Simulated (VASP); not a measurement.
# Yb7Lu (Fm-3m) in VASP: single point with PBE

Aim: the single point of Yb7Lu with PBE.

Program: VASP 6.6.1. These are calculated values, not measurements. Logs are shortened: lines on timing, memory, paths and dates and some standing lists are left out, and cuts for length are marked.

## (1) The cell of the first run

The structure is cubic, space group Fm-3m (No. 225). The conventional cell has a = 10.446 Å, b = 10.446 Å, c = 10.446 Å, α = 90.00°, β = 90.00°, γ = 90.00°. Lu (site symmetry m-3m) has 12 Yb at 3.69 Å within 4.9 Å. Within 4.9 Å of Yb (site symmetry mmm) lie 2 Lu at 3.69 Å and 10 Yb at 3.69 Å. Yb (site symmetry m-3m) has 12 Yb at 3.69 Å within 4.9 Å.

The cell was generated, and may not be a known phase.

## (2) Single point, PBE

The input, INCAR:

```
  ALGO = All
  EDIFF = 1E-6
  ENCUT = 560
  GGA = PE
  GGA_COMPAT = F
  ISEARCH = 1
  ISIF = 2
  ISMEAR = -1
  KPAR = 4
  LASPH = T
  LCHARG = F
  LMAXMIX = 6
  LREAL = F
  LWAVE = F
  NBANDS = 106
  NELM = 300
  PREC = Accurate
  SIGMA = 0.0816
```

The input, KPOINTS:

```
k-points
0
Gamma
  5 5 5
```

The input, POSCAR:

```
Yb7Lu
1.0
    0.0000000000      5.2231707614      5.2231707614
    5.2231707614      0.0000000000      5.2231707614
    5.2231707614      5.2231707614      0.0000000000
Lu Yb
1 7
Direct
    0.0000000000      0.0000000000      0.0000000000
    0.0000000000      0.0000000000      0.5000000000
    0.0000000000      0.5000000000      0.0000000000
    0.0000000000      0.5000000000      0.5000000000
    0.5000000000      0.0000000000      0.0000000000
    0.5000000000      0.0000000000      0.5000000000
    0.5000000000      0.5000000000      0.0000000000
    0.5000000000      0.5000000000      0.5000000000
```

Potentials or basis: VASP PAW PBE potentials, release 64 (Lu, Yb).

Started as:

```
> cat potpaw_PBE.64/Lu/POTCAR potpaw_PBE.64/Yb/POTCAR > POTCAR
> mpirun -np 4 vasp_std > vasp.out
```

OUTCAR:

```text
EDIFF = 1E-6
   ENCUT = 560
   GGA = PE
   ISIF = 2
   ISMEAR = -1
   LASPH = T
   LREAL = F
   NELM = 300
   PREC = Accurate

 ion  position               nearest neighbor table
   1  0.000  0.000  0.000-   2 3.69   3 3.69   5 3.69   2 3.69   4 3.69   6 3.69   3 3.69   4 3.69
                             7 3.69   5 3.69   6 3.69   7 3.69
   2  0.000  0.000  0.500-   1 3.69   4 3.69   6 3.69   1 3.69   3 3.69   5 3.69   3 3.69   4 3.69
                             8 3.69   5 3.69   6 3.69   8 3.69
   3  0.000  0.500  0.000-   1 3.69   4 3.69   7 3.69   2 3.69   4 3.69   8 3.69   1 3.69   2 3.69
                             5 3.69   5 3.69   7 3.69   8 3.69
   4  0.000  0.500  0.500-   2 3.69   3 3.69   8 3.69   1 3.69   3 3.69   7 3.69   1 3.69   2 3.69
                             6 3.69   6 3.69   7 3.69   8 3.69
   5  0.500  0.000  0.000-   1 3.69   6 3.69   7 3.69   2 3.69   6 3.69   8 3.69   3 3.69   7 3.69
                             8 3.69   1 3.69   2 3.69   3 3.69
   6  0.500  0.000  0.500-   2 3.69   5 3.69   8 3.69   1 3.69   5 3.69   7 3.69   4 3.69   7 3.69
                             8 3.69   1 3.69   2 3.69   4 3.69
   7  0.500  0.500  0.000-   3 3.69   5 3.69   8 3.69   4 3.69   6 3.69   8 3.69   1 3.69   5 3.69
                             6 3.69   1 3.69   3 3.69   4 3.69
   8  0.500  0.500  0.500-   4 3.69   6 3.69   7 3.69   3 3.69   5 3.69   7 3.69   2 3.69   5 3.69
                             6 3.69   2 3.69   3 3.69   4 3.69

  LATTYP: Found a face centered cubic cell.
 ALAT       =    10.4463415228

  Lattice vectors:

 A1 = (   0.0000000000,   5.2231707614,   5.2231707614)
 A2 = (   5.2231707614,   0.0000000000,   5.2231707614)
 A3 = (   5.2231707614,   5.2231707614,   0.0000000000)

Analysis of symmetry for initial positions (statically):
=====================================================================
 Subroutine PRICEL returns:
 Original cell was already a primitive cell.

 Routine SETGRP: Setting up the symmetry group for a
 face centered cubic supercell.

 Subroutine GETGRP returns: Found 48 space group operations
 (whereof 48 operations were pure point group operations)
 out of a pool of 48 trial point group operations.

The static configuration has the point symmetry O_h .

Analysis of symmetry for dynamics (positions and initial velocities):
=====================================================================
 Subroutine PRICEL returns:
 Original cell was already a primitive cell.

 Routine SETGRP: Setting up the symmetry group for a
 face centered cubic supercell.

 Subroutine GETGRP returns: Found 48 space group operations
 (whereof 48 operations were pure point group operations)
 out of a pool of 48 trial point group operations.

The dynamic configuration has the point symmetry O_h .

 Subroutine INISYM returns: Found 48 space group operations
 (whereof 48 operations are pure point group operations),
 and found     1 'primitive' translations

----------------------------------------------------------------------------------------

                                     Primitive cell

  volume of cell :     284.9920

  direct lattice vectors                    reciprocal lattice vectors
     0.000000000  5.223170761  5.223170761    -0.095727293  0.095727293  0.095727293
     5.223170761  0.000000000  5.223170761     0.095727293 -0.095727293  0.095727293
     5.223170761  5.223170761  0.000000000     0.095727293  0.095727293 -0.095727293

  length of vectors
     7.386678929  7.386678929  7.386678929     0.165804536  0.165804536  0.165804536

  position of ions in fractional coordinates (direct lattice)
     0.000000000  0.000000000  0.000000000
     0.000000000  0.000000000  0.500000000
     0.000000000  0.500000000  0.000000000
     0.000000000  0.500000000  0.500000000
     0.500000000  0.000000000  0.000000000
     0.500000000  0.000000000  0.500000000
     0.500000000  0.500000000  0.000000000
     0.500000000  0.500000000  0.500000000

  ion indices of the primitive-cell ions
   primitive index   ion index
                 1           1
                 2           2
                 3           3
                 4           4
                 5           5
                 6           6
                 7           7
                 8           8

----------------------------------------------------------------------------------------

 KPOINTS: k-points

Automatic generation of k-mesh.
 Grid dimensions read from file:
 generate k-points for:    5    5    5

 Generating k-lattice:

  Cartesian coordinates                     Fractional coordinates (reciprocal lattice)
    -0.019145459  0.019145459  0.019145459     0.200000000  0.000000000  0.000000000
     0.019145459 -0.019145459  0.019145459     0.000000000  0.200000000  0.000000000
     0.019145459  0.019145459 -0.019145459     0.000000000  0.000000000  0.200000000

  Length of vectors
     0.033160907  0.033160907  0.033160907

  Shift w.r.t. Gamma in fractional coordinates (k-lattice)
     0.000000000  0.000000000  0.000000000

 Subroutine IBZKPT returns following result:
 ===========================================

 Found     10 irreducible k-points:

 Following reciprocal coordinates:
            Coordinates               Weight
  0.000000  0.000000  0.000000      1.000000
  0.200000  0.000000  0.000000      8.000000
  0.400000  0.000000  0.000000      8.000000
  0.200000  0.200000  0.000000      6.000000
  0.400000  0.200000  0.000000     24.000000
 -0.400000  0.200000  0.000000     24.000000
 -0.200000  0.200000  0.000000     12.000000
  0.400000  0.400000  0.000000      6.000000
 -0.400000  0.400000  0.000000     12.000000
 -0.400000  0.400000  0.200000     24.000000
   k-points           NKPTS =     10   k-points in BZ     NKDIM =     10   number of bands    NBANDS=    106
   number of dos      NEDOS =    301   number of ions     NIONS =      8
   total plane-waves  NPLWV = 216000
   dimension x,y,z NGX =    60 NGY =   60 NGZ =   60
   dimension x,y,z NGXF=   120 NGYF=  120 NGZF=  120
   ions per type =               1   7
   NGX,Y,Z   is equivalent  to a cutoff of  13.50, 13.50, 13.50 a.u.
   NGXF,Y,Z  is equivalent  to a cutoff of  27.01, 27.01, 27.01 a.u.
 SYSTEM =  unknown system
   PREC   = accura    normal or accurate (medium, high low for compatibility)
   ISTART =      0    job   : 0-new  1-cont  2-samecut
   ICHARG =      2    charge: 1-file 2-atom 10-const
   ISPIN  =      1    spin polarized calculation?
   LNONCOLLINEAR =      F non collinear calculations
   LSORBIT =      F    spin-orbit coupling
   LASPH  =      T    aspherical Exc in radial PAW
   ENCUT  =  560.0 eV  41.16 Ry    6.42 a.u.  14.25 14.25 14.25*2*pi/ulx,y,z
   NELM   =    300;   NELMIN=  2; NELMDL= -5     # of ELM steps
   EDIFF  = 0.1E-05   stopping-criterion for ELM
   LREAL  =      F    real-space projection
   EDIFFG = 0.1E-04   stopping-criterion for IOM
   NSW    =      0    number of steps for IOM
   IBRION =     -1    ionic relax: 0-MD 1-quasi-New 2-CG
   NFREE  =      0    steps in history (QN), initial steepest desc. (CG)
   ISIF   =      2    stress and relaxation
   ISYM   =      2    0-nonsym 1-usesym 2-fastsym
   POTIM  = 0.5000    time-step for ionic-motion
   TEBEG  =    0.0;   TEEND  =   0.0 temperature during run
   PSTRESS=    0.0 pullay stress
   NELECT =     193.0000    total number of electrons
   NUPDOWN=      -1.0000    fix difference up-down
   EMIN   =  10.00;   EMAX   =-10.00  energy-range for DOS
   EFERMI =   0.00;   METHOD = LEGACY
   ISMEAR =    -1;   SIGMA  =   0.08  broadening in eV -4-tet -1-fermi 0-gaus
   EFERMI_NEDOS =   21; number of points for ismear=-14 and -15
   IALGO  =     58    algorithm
   IMIX   =      4    mixing-type and parameters
     AMIX     =   0.40;   BMIX     =  1.00
     AMIX_MAG =   1.60;   BMIX_MAG =  1.00
  volume/ion in A,a.u.               =      35.62       240.40
  Fermi-wavevector in a.u.,A,eV,Ry     =   1.437639  2.716743 28.120584  2.066805
  Thomas-Fermi vector in A             =   2.556694
   LORBIT       =      0    0 simple, 1 ext, 2 COOP (PROOUT), +10 PAW based schemes
   GGA     = PE    functional components
   LHFCALC =     F    Hartree Fock is set to
   AEXX    =    0.0000 exact exchange contribution
   IVDW    =     0    specifies the selected vdW correction
   LEPSILON=     F    determine dielectric tensor
   LRPA    =     F    only Hartree local field effects (RPA)
 non-spin polarized calculation
  energy-cutoff  :      560.00
  volume of cell :      284.99
 maximum number of plane-waves:      8609
 NGX is ok and might be reduce to    60
   NGX = 29   NGY = 29   NGZ = 29

 number of electron     192.9999976 magnetization

 Free energy of the ion-electron system (eV)
  ---------------------------------------------------
  ext. energy  EPLUGINS =         0.00000000
  ---------------------------------------------------
  free energy    TOTEN  =       -29.35368358 eV

  energy without entropy =      -28.90405865  energy(sigma->0) =      -29.12887111

 E-fermi :   1.6350     XC(G=0):  -9.5188

 val. band max:        1.6199384285   @ k =  -0.4000   0.2000   0.0000
 cond. band min:       1.6758728561   @ k =  -0.4000   0.2000   0.0000
 fundamental gap:      0.0559344276
 Fermi energy:         1.6350319300

 k-point     1 :       0.0000    0.0000    0.0000
  band No.  band energies     occupation
      1     -55.3982      2.00000
      2     -50.1546      2.00000
      3     -50.1364      2.00000
      4     -50.1283      2.00000
      5     -50.1283      2.00000
      6     -50.1283      2.00000
[... 98 lines left out ...]
    105       3.3049      0.00000
    106       3.4777      0.00000

 k-point     2 :       0.2000    0.0000    0.0000
  band No.  band energies     occupation
      1     -55.3982      2.00000
      2     -50.1539      2.00000
      3     -50.1360      2.00000
      4     -50.1294      2.00000
      5     -50.1278      2.00000
      6     -50.1278      2.00000
[... 864 lines left out ...]
 k-point    10 :      -0.4000    0.4000    0.2000
  band No.  band energies     occupation
      1     -55.3982      2.00000
      2     -50.1522      2.00000
      3     -50.1335      2.00000
      4     -50.1315      2.00000
      5     -50.1282      2.00000
      6     -50.1271      2.00000
[... 98 lines left out ...]
    105       2.6699      0.00001
    106       2.8766      0.00000

------------------------ aborting loop because EDIFF is reached ----------------------------------------

  FORCE on cell =-STRESS in cart. coord.  units (eV):
  Direction    XX          YY          ZZ          XY          YZ          ZX
  --------------------------------------------------------------------------------------
  -------------------------------------------------------------------------------------
  Total       -1.6954318     -1.6954318     -1.6954318      0.0000000      0.0000000      0.0000000
  in kB       -9.5314338     -9.5314338     -9.5314338      0.0000000      0.0000000      0.0000000
  external PRESSURE =      -9.5314338 kB  Pullay stress =       0.0000000 kB

 VOLUME and BASIS-vectors are now :
 -----------------------------------------------------------------------------
  energy-cutoff  :      560.00
  volume of cell :      284.99
      direct lattice vectors                 reciprocal lattice vectors
     0.000000000  5.223170761  5.223170761    -0.095727293  0.095727293  0.095727293
     5.223170761  0.000000000  5.223170761     0.095727293 -0.095727293  0.095727293
     5.223170761  5.223170761  0.000000000     0.095727293  0.095727293 -0.095727293

 POSITION                                       TOTAL-FORCE (eV/Angst)
 -----------------------------------------------------------------------------------
      0.00000      0.00000      0.00000         0.000000      0.000000     -0.000000
      2.61159      2.61159      0.00000        -0.000000     -0.000000      0.000000
      2.61159      0.00000      2.61159         0.000000      0.000000     -0.000000
      5.22317      2.61159      2.61159         0.000000      0.000000      0.000000
      0.00000      2.61159      2.61159         0.000000     -0.000000      0.000000
      2.61159      5.22317      2.61159         0.000000      0.000000     -0.000000
      2.61159      2.61159      5.22317         0.000000      0.000000     -0.000000
      5.22317      5.22317      5.22317        -0.000000     -0.000000      0.000000
 -----------------------------------------------------------------------------------
    total drift:                               -0.000000     -0.000000      0.000000

  FREE ENERGIE OF THE ION-ELECTRON SYSTEM (eV)
  ---------------------------------------------------
  free  energy   TOTEN  =       -29.3536835785 eV

  energy  without entropy=      -28.9040884947  energy(sigma->0) =      -29.12888604
```

Run time: 14 min. Hardware: 4 MPI ranks of AMD EPYC 9R45 (Zen 5), shared host; peak memory 0.94 GiB.

What came out:

```yaml
Free_energy: -29.3537 eV
Pressure: -1.0 GPa
Band_gap_on_the_k_mesh: zero (an odd number of electrons rules out a gap without spin polarisation)
```

Levels at points of the mesh, in eV from the Fermi level:
```
           k point  band 92  band 93  band 94  band 95  band 96  band 97  band 98  band 99  band 100  band 101
(0.00, 0.00, 0.00)    -0.41    -0.39    -0.39    -0.39    -0.39    -0.06    -0.06    -0.06      0.26      0.26
```

Caveat: spin-orbit coupling is left out, which moves the levels of the heavy elements.

The gap in the log of VASP goes by the Fermi energy; the results here count the filled bands.